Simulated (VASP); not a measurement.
Write the native input for VASP 6.6.1 that does the following.

```yaml
Task: single point
Functional: PBE
Potentials_or_basis: VASP PAW PBE potentials, release 64 (Cs_sv, Br)
Cutoff: 500 eV
k_mesh: 4 × 4 × 4
Occupations: gaussian, width 0.1 eV
Spin: no spin polarisation
Dipole_correction: no
Further_INCAR_settings: ALGO = Normal; EDIFF = 1e-06; NBANDS = 15
```

The structure of CsBr lies in POSCAR:

```
CsBr
1.0
    0.0000000000      3.6447166405      3.6447166405
    3.6447166405      0.0000000000      3.6447166405
    3.6447166405      3.6447166405      0.0000000000
Cs Br
1 1
Direct
    0.0000000000      0.0000000000      0.0000000000
    0.5000000000      0.5000000000      0.5000000000
```

This cell differs from its parent crystal: Cl replaced by Br, lengths x 1.031, strained.

One way to write it, as run:

INCAR

```
ALGO     = Normal         # electronic algorithm
EDIFF    = 1E-6           # SCF threshold, eV
ENCUT    = 500            # plane-wave cutoff, eV
GGA      = PE             # functional
GGA_COMPAT= F            
ISIF     = 2              # what is computed and relaxed
ISMEAR   = 0              # smearing method
LASPH    = T              # aspherical terms in the spheres
LCHARG   = F              # write CHGCAR
LREAL    = F              # projectors in reciprocal space
LWAVE    = F              # write WAVECAR
NBANDS   = 15             # bands
NELM     = 120            # most SCF steps
PREC     = Accurate       # precision mode
SIGMA    = 0.1            # smearing width, eV
```

KPOINTS

```
k-points
0
Gamma
  4 4 4
```

Potentials or basis: VASP PAW PBE potentials, release 64 (Cs_sv, Br).

Run with:

```console
$ cat potpaw_PBE.64/Cs_sv/POTCAR potpaw_PBE.64/Br/POTCAR > POTCAR
$ mpirun -np 1 vasp_std > vasp.out
```

Results of the run:

| Item | Value |
| --- | --- |
| Pressure | 0.5 GPa |
| Band gap on the k mesh | 4.36 eV |

Caveat: the cell differs from its parent crystal (Cl replaced by Br, lengths x 1.031, strained); spin-orbit coupling is left out, which moves the levels of the heavy elements.

Run time: 29 s on 1 thread of Intel Xeon 8259CL, on a shared host, peak memory 0.2 GiB.
